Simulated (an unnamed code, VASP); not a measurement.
One calculation of Be2C, two programs

The input INCAR:

```
SYSTEM = Be2C
ALGO = Normal
EDIFF = 1E-6
ENCUT = 600
GGA = PS
GGA_COMPAT = .FALSE.
ISIF = 2
ISMEAR = 0
LASPH = .TRUE.
LCHARG = .TRUE.
LELF = .TRUE.
LREAL = .FALSE.
LVHAR = .TRUE.
LWAVE = .FALSE.
NBANDS = 11
NELM = 120
PREC = Accurate
SIGMA = 0.05
```

File KPOINTS:

```
k-points
0
G
  10 10 10
  0 0 0
```

The input POSCAR:

```
Be2C
1.0
    0.0000000000      2.1519348982      2.1519348982
    2.1519348982      0.0000000000      2.1519348982
    2.1519348982      2.1519348982      0.0000000000
Be C
2 1
Direct
    0.2500000000      0.2500000000      0.2500000000
    0.7500000000      0.7500000000      0.7500000000
    0.0000000000      0.0000000000      0.0000000000
```

Input for the unnamed code:

```yaml
crystal:
  lattice:
    - [0.0, 2.1519348982, 2.1519348982]
    - [2.1519348982, 0.0, 2.1519348982]
    - [2.1519348982, 2.1519348982, 0.0]
  atoms:
    - { symbol: Be, position: [0.25, 0.25, 0.25] }
    - { symbol: Be, position: [0.75, 0.75, 0.75] }
    - { symbol: C, position: [0.0, 0.0, 0.0] }
basis:
  ecutwfc: 420
  ecutrho_ratio: 4
kpoints:
  mp_grid: { grid: [10, 10, 10] }
hamiltonian:
  xc: pbesol
scf:
  occupations: { method: gaussian, width: 0.05 }
output:
  forces: true
  stress: true
  eigenvalues: true
```

Alike in both runs: task single point; functional PBEsol; k mesh 10 × 10 × 10; occupations gaussian, width 0.05 eV; no spin polarisation.

```csv
,VASP,unnamed code
version,VASP 6.6.1,unnamed code
potentials or method,"VASP PAW PBE potentials, release 64 (Be, C)","scalar-relativistic, plane waves, PAW"
plane-wave cutoff (eV),600,420
valence electrons in the cell,8,8
```

VASP gave:

| Quantity | Value |
| --- | --- |
| gap on the k mesh at the Fermi level (eV) | 1.07 |
| least direct gap on the mesh (eV) | 4.12 |
| pressure (GPa) | 1.6 |

Estimate the unnamed code's values.

gap on the k mesh at the Fermi level (eV): 1.08; least direct gap on the mesh (eV): 4.13; pressure (GPa): 1.0.

VASP's potentials were made for PBE, not for PBEsol.

Run times:

- unnamed code: 0.41 s of wall time on 4 threads of an Arm Neoverse V1, started by `dft run input.yaml --threads 4 --pin off --max-ram 8192MiB --backend cpu --events-out ev --progress --plain --runs-dir out`.

Each run was timed once on a host shared with other jobs, which can slow it. A run may also have computed things that aren't shown. The unnamed code was a development build.
